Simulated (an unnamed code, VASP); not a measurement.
# SrBiSb2Br: VASP beside the unnamed code

The input INCAR:

```
ALGO = Normal
EDIFF = 1E-6
ENCUT = 520
GGA = PE
ISIF = 2
ISMEAR = 1
ISPIN = 2
LASPH = True
LCHARG = True
LELF = True
LORBIT = 11
LREAL = False
LVHAR = True
LWAVE = False
MAGMOM = 0.2 0.2 0.2 0.2 0.2 0.2 0.2 0.2 0.2 0.2
NBANDS = 57
NELM = 150
PREC = Accurate
SIGMA = 0.0156
```

The input KPOINTS:

```
k-points
0
Gamma
  3 3 3
```

The input POSCAR:

```
SrBiSb2Br
1.0
    6.3067820000      0.0000000000      0.0000000000
    3.1533910000     -7.2678940000      0.0000000000
    0.0000000000      0.0000000000     -6.1607190000
Br Sb Sr Bi
2 4 2 2
Direct
    0.7445000000      0.5110000000      0.7500000000
    0.2555000000      0.4890000000      0.2500000000
    0.2470000000      0.0000000000      0.0000000000
    0.7530000000      0.0000000000      0.5000000000
    0.7530000000      0.0000000000      0.0000000000
    0.2470000000      0.0000000000      0.5000000000
    0.4050000000      0.1900000000      0.7500000000
    0.5950000000      0.8100000000      0.2500000000
    0.0739000000      0.8522000000      0.7500000000
    0.9261000000      0.1478000000      0.2500000000
```

Input for the unnamed code:

```yaml
crystal:
  lattice:
    - [6.306782, 0.0, 0.0]
    - [3.153391, -7.267894, 0.0]
    - [0.0, 0.0, -6.160719]
  atoms:
    - { symbol: Br, position: [0.7445, 0.511, 0.75], spin: 0.2 }
    - { symbol: Br, position: [0.2555, 0.489, 0.25], spin: 0.2 }
    - { symbol: Sb, position: [0.247, 0.0, 0.0], spin: 0.2 }
    - { symbol: Sb, position: [0.753, 0.0, 0.5], spin: 0.2 }
    - { symbol: Sb, position: [0.753, 0.0, 0.0], spin: 0.2 }
    - { symbol: Sb, position: [0.247, 0.0, 0.5], spin: 0.2 }
    - { symbol: Sr, position: [0.405, 0.19, 0.75], spin: 0.2 }
    - { symbol: Sr, position: [0.595, 0.81, 0.25], spin: 0.2 }
    - { symbol: Bi, position: [0.0739, 0.8522, 0.75], spin: 0.2 }
    - { symbol: Bi, position: [0.9261, 0.1478, 0.25], spin: 0.2 }
  symmetry: { tolerance: 0.0003 }
kpoints:
  mp_grid: { grid: [3, 3, 3], shift: [0, 0, 0] }
magnetization:
  spin_polarized: true
scf:
  occupations: { method: cold, width: 0.0156 }
hamiltonian:
  pseudopotentials: { kind: paw }
  xc: pbe
basis:
  ecutwfc: 420
output:
  forces: true
  stress: true
  eigenvalues: true
```

Alike in both runs: task single point; functional PBE; k mesh 3 × 3 × 3; collinear spin.

|  | VASP | unnamed code |
| --- | --- | --- |
| version | VASP 6.6.1 | unnamed code |
| potentials or method | VASP PAW PBE potentials, release 64 (Br, Sb, Sr_sv, Bi_d) | PAW plane waves |
| plane-wave cutoff (eV) | 520 | 420 |
| occupations | methfessel-paxton of order 1, width 0.0156 eV | cold, width 0.0156 eV |
| valence electrons in the cell | 84 | 124 |

|  | VASP | unnamed code | unnamed code less VASP |
| --- | --- | --- | --- |
| gap on the k mesh at the Fermi level (eV) | none | none | - |
| rms of the force components (eV/Å) | 4.714 | 4.674 | -0.0397 |
| net moment per atom (μB) | 0.04 | 0.04 | 0.000 |

Atom by atom the forces differ by 0.046 eV/Å (rms over components). A gap of «none» marks a metal or a gap that the smearing closes. VASP's potentials hold 84 valence electrons a cell and the unnamed code's 124, so a difference there can come from the potentials and not from the codes. The unnamed code's warnings: stability check not made.

The k mesh is coarse, so the values compare programs but aren't converged. Neither program's run includes spin-orbit coupling.
